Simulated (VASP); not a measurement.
# Mn (Im-3m) in VASP: notebook, part 2 of 2

VASP 6.6.1.

**4. Single point, LDA (volume scaled by 0.92)**

Input file INCAR:

```
SYSTEM = Mn
ALGO     = Normal         ! electronic algorithm
EDIFF    = 1E-6           ! SCF threshold, eV
ENCUT    = 520            ! plane-wave cutoff, eV
ISIF     = 2              ! what is computed and relaxed
ISMEAR   = -1             ! smearing method
LASPH    = .True.         ! aspherical terms in the spheres
LCHARG   = .False.        ! write CHGCAR
LREAL    = .False.        ! projectors in reciprocal space
LWAVE    = .False.        ! write WAVECAR
NBANDS   = 12             ! bands
NELM     = 100            ! most SCF steps
PREC     = Accurate       ! precision mode
SIGMA    = 0.1            ! smearing width, eV
```

Input file KPOINTS:

```
k-points
0
Gamma
  18 18 18
  0 0 0
```

Input file POSCAR:

```
Mn
1.0
   -1.3258830924      1.3258830924      1.3258830924
    1.3258830924     -1.3258830924      1.3258830924
    1.3258830924      1.3258830924     -1.3258830924
Mn
1
Direct
    0.0000000000      0.0000000000      0.0000000000
```

Potentials or basis: VASP PAW LDA potentials, release 64 (Mn_pv).

Launch:

```sh
cat potpaw_LDA.64/Mn_pv/POTCAR > POTCAR
mpirun -np 1 vasp_std > vasp.out
```

OUTCAR:

```text
SYSTEM = Mn
   EDIFF = 1E-6
   ENCUT = 520
   ISIF = 2
   ISMEAR = -1
   LASPH = .True.
   LREAL = .False.
   NELM = 100
   PREC = Accurate

 ion  position               nearest neighbor table
   1  0.000  0.000  0.000-

  LATTYP: Found a body centered cubic cell.
 ALAT       =     2.6517661848

  Lattice vectors:

 A1 = (  -1.3258830924,   1.3258830924,   1.3258830924)
 A2 = (   1.3258830924,  -1.3258830924,   1.3258830924)
 A3 = (   1.3258830924,   1.3258830924,  -1.3258830924)

Analysis of symmetry for initial positions (statically):
=====================================================================
[... 532 lines left out ...]
      9      16.4921      0.00000
     10      24.5826      0.00000
     11      31.2115      0.00000
     12      35.7616      0.00000

 [... further k-points ...]
[... 5 lines left out ...]
  --------------------------------------------------------------------------------------
  -------------------------------------------------------------------------------------
  Total        1.9417116      1.9417116      1.9417116     -0.0000000     -0.0000000      0.0000000
  in kB      333.6718965    333.6718965    333.6718965     -0.0000000     -0.0000000      0.0000000
  external PRESSURE =     333.6718965 kB  Pullay stress =       0.0000000 kB

 VOLUME and BASIS-vectors are now :
 -----------------------------------------------------------------------------
  energy-cutoff  :      520.00
  volume of cell :        9.32
      direct lattice vectors                 reciprocal lattice vectors
    -1.325883092  1.325883092  1.325883092     0.000000000  0.377107154  0.377107154
     1.325883092 -1.325883092  1.325883092     0.377107154  0.000000000  0.377107154
     1.325883092  1.325883092 -1.325883092     0.377107154  0.377107154  0.000000000

 POSITION                                       TOTAL-FORCE (eV/Angst)
 -----------------------------------------------------------------------------------
      0.00000      0.00000      0.00000        -0.000000      0.000000     -0.000000
 -----------------------------------------------------------------------------------
    total drift:                               -0.000000     -0.000000      0.000000

  FREE ENERGIE OF THE ION-ELECTRON SYSTEM (eV)
  ---------------------------------------------------
  free  energy   TOTEN  =        -9.9700692111 eV

  energy  without entropy=       -9.9084444254  energy(sigma->0) =       -9.93925682
```

stdout:

```text
POSCAR found type information on POSCAR Mn
 POSCAR found :  1 types and       1 ions
 scaLAPACK will be used
 LDA part: xc-table for (Slater(with rela. corr.)+CA(PZ))
 , standard interpolation
 POSCAR, INCAR and KPOINTS ok, starting setup
 FFT: planning ... GRIDC
 FFT: planning ... GRID_SOFT
 FFT: planning ... GRID
 WAVECAR not read
 entering main loop
```

Wall time 24 s (1 thread of AMD EPYC 7R13, shared host); peak memory 0.1 GiB.

Results:

```
Free energy : -9.9701 eV
Pressure    : 33.4 GPa
```

Caveat: the run has no spin polarisation. Spin polarisation is off, so any magnetic state and its effect on volume and gap are missing.

**5. Single point, LDA (volume scaled by 0.96)**

Input file INCAR:

```
PREC = Accurate
ENCUT = 520
EDIFF = 1E-6
ISMEAR = -1
SIGMA = 0.1
LREAL = F
LASPH = T
NELM = 60
ALGO = Normal
ISIF = 2
LWAVE = F
LCHARG = F
GGA = CA
NBANDS = 12
```

Input file KPOINTS:

```
Automatic mesh
0
Gamma
  18 18 18
```

Input file POSCAR:

```
Mn
1.0
   -1.3448268388      1.3448268388      1.3448268388
    1.3448268388     -1.3448268388      1.3448268388
    1.3448268388      1.3448268388     -1.3448268388
Mn
1
Direct
    0.0000000000      0.0000000000      0.0000000000
```

Potentials or basis: VASP PAW LDA potentials, release 64 (Mn_pv).

Launch:

```sh
cat potpaw_LDA.64/Mn_pv/POTCAR > POTCAR
mpirun -np 1 vasp_std > vasp.out
```

OUTCAR:

```text
PREC = Accurate
   ENCUT = 520
   EDIFF = 1E-6
   ISMEAR = -1
   LREAL = F
   LASPH = T
   NELM = 60
   ISIF = 2
   GGA = CA

 ion  position               nearest neighbor table
   1  0.000  0.000  0.000-

  LATTYP: Found a body centered cubic cell.
 ALAT       =     2.6896536776

  Lattice vectors:

 A1 = (  -1.3448268388,   1.3448268388,   1.3448268388)
 A2 = (   1.3448268388,  -1.3448268388,   1.3448268388)
 A3 = (   1.3448268388,   1.3448268388,  -1.3448268388)

[... 528 lines left out ...]
      3     -35.4056      2.00000
      4       6.9580      2.00000
      5       8.7798      2.00000
      6      11.2222      1.99987
      7      12.4852      0.09339
      8      13.2543      0.00004
      9      15.5849      0.00000
     10      23.3405      0.00000
     11      30.0814      0.00000
     12      34.3307      0.00000

 [... further k-points ...]
[... 5 lines left out ...]
  --------------------------------------------------------------------------------------
  -------------------------------------------------------------------------------------
  Total        0.9120510      0.9120510      0.9120510     -0.0000000      0.0000000     -0.0000000
  in kB      150.2002333    150.2002333    150.2002333     -0.0000000      0.0000000     -0.0000000
  external PRESSURE =     150.2002333 kB  Pullay stress =       0.0000000 kB

 VOLUME and BASIS-vectors are now :
 -----------------------------------------------------------------------------
  energy-cutoff  :      520.00
  volume of cell :        9.73
      direct lattice vectors                 reciprocal lattice vectors
    -1.344826839  1.344826839  1.344826839     0.000000000  0.371795078  0.371795078
     1.344826839 -1.344826839  1.344826839     0.371795078  0.000000000  0.371795078
     1.344826839  1.344826839 -1.344826839     0.371795078  0.371795078  0.000000000

 POSITION                                       TOTAL-FORCE (eV/Angst)
 -----------------------------------------------------------------------------------
      0.00000      0.00000      0.00000        -0.000000      0.000000      0.000000
 -----------------------------------------------------------------------------------
    total drift:                                0.000000     -0.000000      0.000000

  FREE ENERGIE OF THE ION-ELECTRON SYSTEM (eV)
  ---------------------------------------------------
  free  energy   TOTEN  =       -10.0306151889 eV

  energy  without entropy=       -9.9654074210  energy(sigma->0) =       -9.99801130
```

stdout:

```text
POSCAR found type information on POSCAR Mn
 POSCAR found :  1 types and       1 ions
 scaLAPACK will be used
 LDA part: xc-table for (Slater(with rela. corr.)+CA(PZ))
 , standard interpolation
 POSCAR, INCAR and KPOINTS ok, starting setup
 FFT: planning ... GRIDC
 FFT: planning ... GRID_SOFT
 FFT: planning ... GRID
 WAVECAR not read
 entering main loop
```

Run time: 27 s. Hardware: 1 thread of AMD EPYC 7R13, shared host; peak memory 0.1 GiB.

What came out:

```yaml
Free_energy: -10.0306 eV
Pressure: 15.0 GPa
```

Levels at points of the mesh, in eV from the Fermi level:
| k point | band 2 | band 3 | band 4 | band 5 | band 6 | band 7 | band 8 | band 9 | band 10 | band 11 |
| --- | --- | --- | --- | --- | --- | --- | --- | --- | --- | --- |
| (0.00, 0.00, 0.00) | -47.54 | -47.54 | -9.05 | -1.82 | -1.82 | -1.82 | 0.34 | 0.34 | 24.56 | 24.56 |
| (0.50, 0.00, 0.00) | -47.87 | -47.54 | -5.58 | -3.51 | 0.37 | 0.70 | 0.90 | 2.28 | 10.50 | 18.74 |
| (0.50, 0.50, 0.50) | -48.28 | -48.28 | -5.57 | -5.57 | 1.85 | 1.85 | 1.85 | 11.49 | 11.49 | 11.49 |

Caveat: the run has no spin polarisation. Spin polarisation is off, so any magnetic state and its effect on volume and gap are missing.

**6. Single point, LDA**

Input file INCAR:

```
SYSTEM = Mn
PREC     = Accurate       ! precision mode
ENCUT    = 520            ! plane-wave cutoff, eV
EDIFF    = 1E-7           ! SCF threshold, eV
ISMEAR   = -1             ! smearing method
SIGMA    = 0.1            ! smearing width, eV
LREAL    = .FALSE.        ! projectors in reciprocal space
LASPH    = .TRUE.         ! aspherical terms in the spheres
NELM     = 100            ! most SCF steps
ALGO     = Normal         ! electronic algorithm
ISIF     = 2              ! what is computed and relaxed
LWAVE    = .FALSE.        ! write WAVECAR
LCHARG   = .TRUE.         ! write CHGCAR
LELF     = .TRUE.         ! ELF
LVHAR    = .TRUE.       
NBANDS   = 12             ! bands
```

Input file KPOINTS:

```
Automatic mesh
0
G
  18 18 18
  0 0 0
```

Input file POSCAR:

```
Mn
1.0
   -1.3632514138      1.3632514138      1.3632514138
    1.3632514138     -1.3632514138      1.3632514138
    1.3632514138      1.3632514138     -1.3632514138
Mn
1
Direct
    0.0000000000      0.0000000000      0.0000000000
```

Potentials or basis: VASP PAW LDA potentials, release 64 (Mn_pv).

Launch:

```sh
cat potpaw_LDA.64/Mn_pv/POTCAR > POTCAR
mpirun -np 1 vasp_std > vasp.out
```

OUTCAR:

```text
SYSTEM = Mn
   PREC = Accurate
   ENCUT = 520
   EDIFF = 1E-7
   ISMEAR = -1
   LREAL = .FALSE.
   LASPH = .TRUE.
   NELM = 100
   ISIF = 2

 ion  position               nearest neighbor table
   1  0.000  0.000  0.000-

  LATTYP: Found a body centered cubic cell.
 ALAT       =     2.7265028276

  Lattice vectors:

 A1 = (  -1.3632514138,   1.3632514138,   1.3632514138)
 A2 = (   1.3632514138,  -1.3632514138,   1.3632514138)
 A3 = (   1.3632514138,   1.3632514138,  -1.3632514138)

[... 529 lines left out ...]
      4       6.5468      2.00000
      5       8.3172      2.00000
      6      10.5877      1.99984
      7      11.8129      0.11109
      8      12.5332      0.00009
      9      14.7530      0.00000
     10      22.1984      0.00000
     11      29.0224      0.00000
     12      33.0105      0.00000

 [... further k-points ...]
[... 5 lines left out ...]
  --------------------------------------------------------------------------------------
  -------------------------------------------------------------------------------------
  Total        0.0195654      0.0195654      0.0195654     -0.0000000      0.0000000     -0.0000000
  in kB        3.0932311      3.0932311      3.0932311     -0.0000000      0.0000000     -0.0000000
  external PRESSURE =       3.0932311 kB  Pullay stress =       0.0000000 kB

 VOLUME and BASIS-vectors are now :
 -----------------------------------------------------------------------------
  energy-cutoff  :      520.00
  volume of cell :       10.13
      direct lattice vectors                 reciprocal lattice vectors
    -1.363251414  1.363251414  1.363251414     0.000000000  0.366770205  0.366770205
     1.363251414 -1.363251414  1.363251414     0.366770205  0.000000000  0.366770205
     1.363251414  1.363251414 -1.363251414     0.366770205  0.366770205  0.000000000

 POSITION                                       TOTAL-FORCE (eV/Angst)
 -----------------------------------------------------------------------------------
      0.00000      0.00000      0.00000         0.000000      0.000000      0.000000
 -----------------------------------------------------------------------------------
    total drift:                                0.000000     -0.000000      0.000000

  FREE ENERGIE OF THE ION-ELECTRON SYSTEM (eV)
  ---------------------------------------------------
  free  energy   TOTEN  =       -10.0494841178 eV

  energy  without entropy=       -9.9806377039  energy(sigma->0) =      -10.01506091
```

OSZICAR:

```text
N       E                     dE             d eps       ncg     rms          rms(c)
DAV:   1     0.776941309075E+02    0.77694E+02   -0.77332E+03  4732   0.141E+03
DAV:   2    -0.103612245727E+02   -0.88055E+02   -0.84482E+02  4800   0.319E+02
DAV:   3    -0.117351882668E+02   -0.13740E+01   -0.13691E+01  5096   0.466E+01
DAV:   4    -0.117430543304E+02   -0.78661E-02   -0.78655E-02  5104   0.342E+00
DAV:   5    -0.117431480195E+02   -0.93689E-04   -0.93689E-04  5136   0.370E-01    0.146E+01
DAV:   6    -0.101112690789E+02    0.16319E+01   -0.42855E+00  4788   0.420E+01    0.153E+00
DAV:   7    -0.100659127170E+02    0.45356E-01   -0.12801E-01  4996   0.668E+00    0.871E-01
DAV:   8    -0.100498224242E+02    0.16090E-01   -0.39631E-03  5880   0.105E+00    0.158E-01
DAV:   9    -0.100494661849E+02    0.35624E-03   -0.98929E-04  4860   0.590E-01    0.234E-02
DAV:  10    -0.100494836338E+02   -0.17449E-04   -0.76870E-06  5156   0.356E-02    0.746E-03
DAV:  11    -0.100494840844E+02   -0.45055E-06   -0.31723E-07  5248   0.773E-03    0.888E-04
DAV:  12    -0.100494841178E+02   -0.33411E-07   -0.84399E-09  2488   0.143E-03
   1 F= -.10049484E+02 E0= -.10015061E+02  d E =-.688464E-01
```

stdout:

```text
POSCAR found type information on POSCAR Mn
 POSCAR found :  1 types and       1 ions
 scaLAPACK will be used
 LDA part: xc-table for (Slater(with rela. corr.)+CA(PZ))
 , standard interpolation
 POSCAR, INCAR and KPOINTS ok, starting setup
 FFT: planning ... GRIDC
 FFT: planning ... GRID_SOFT
 FFT: planning ... GRID
 WAVECAR not read
 entering main loop
```

Run time: 34 s. Hardware: 1 thread of AMD EPYC 7R13, shared host; peak memory 0.1 GiB.

What came out:

- Free energy: -10.0495 eV
- Pressure: 0.3 GPa

Levels at points of the mesh, in eV from the Fermi level:
```
           k point  band 2  band 3  band 4  band 5  band 6  band 7  band 8  band 9  band 10  band 11
(0.00, 0.00, 0.00)  -47.55  -47.55   -8.86   -1.72   -1.72   -1.72    0.33    0.33    24.25    24.25
(0.50, 0.00, 0.00)  -47.85  -47.55   -5.32   -3.31    0.35    0.66    0.83    2.15    10.00    18.45
(0.50, 0.50, 0.50)  -48.20  -48.20   -5.25   -5.25    1.75    1.75    1.75   11.12    11.12    11.12
```

Caveat: the run has no spin polarisation. Spin polarisation is off, so any magnetic state and its effect on volume and gap are missing.

**7. The runs side by side**

| cell | k mesh | gap on the mesh (eV) | pressure (GPa) |
| --- | --- | --- | --- |
| a = 2.361 Å, angles 109.5°, 1 atom | 15 × 15 × 15 | none | 0.4 |
| a = 2.263 Å, angles 109.5°, 1 atom | 18 × 18 × 18 | none | 56.3 |
| a = 2.296 Å, angles 109.5°, 1 atom | 18 × 18 × 18 | none | 33.4 |
| a = 2.329 Å, angles 109.5°, 1 atom | 18 × 18 × 18 | none | 15.0 |
| a = 2.361 Å, angles 109.5°, 1 atom | 18 × 18 × 18 | none | 0.3 |

Alike in all rows: task single point; level LDA; potentials or basis VASP PAW LDA potentials, release 64 (Mn_pv); no spin polarisation; cutoff (eV) 520; smearing fermi-dirac 0.1 eV.

Caveats: the run has no spin polarisation.

Absolute energies hang on the potentials; compare differences alone.
